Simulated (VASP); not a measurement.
**InSe: single point with PBE**

InSe:

```
CELL_PARAMETERS angstrom
2.00476 1.15745 8.27723
-2.00476 1.15745 8.27723
0.00000 -2.31490 8.27723
ATOMIC_POSITIONS crystal
In 0.00004 0.00004 0.00004
In 0.11218 0.11218 0.11218
Se 0.61461 0.61461 0.61461
Se 0.83087 0.83087 0.83087
```

- Program: VASP 6.6.1
- Task: single point
- Functional: PBE
- Potentials or basis: VASP PAW PBE potentials, release 64 (In_d, Se)
- Cutoff: 520 eV
- k mesh: 8 × 8 × 8
- Occupations: gaussian, width 0.05 eV
- Spin: non-collinear spin, zero start, spin-orbit coupling
- Starting moments: [[0.0, 0.0, 0.0], [0.0, 0.0, 0.0], [0.0, 0.0, 0.0], [0.0, 0.0, 0.0]] μB
- Dipole correction: no
- Further INCAR settings: ALGO = Normal; EDIFF = 1e-06; NBANDS = 52

```
Pressure                                              : 2.5 GPa
Largest force                                         : 0.022 eV/Å
Net moment                                            : 0.00 μB per cell
Valence electrons inside the program's atomic spheres : In 11.41; Se 3.83
```

Forces in eV/Å, atoms in the order of the input:
```
In   0.000  0.000  0.022
In   0.000  0.000 -0.021
Se   0.000  0.000 -0.018
Se   0.000  0.000  0.017
```

Stress tensor (GPa, compression positive):
```
2.53 0.00 0.00
0.00 2.53 0.00
0.00 0.00 2.33
```

Moments on the atoms (μB; x, y, z):
```
In  0.00 0.00 0.00
In  0.00 0.00 0.00
Se  0.00 0.00 0.00
Se  0.00 0.00 0.00
```

Run time: 53 min on 4 MPI ranks on Oxide Virtual Turin-like Processor (shared host), peak memory 2.3 GiB a rank.
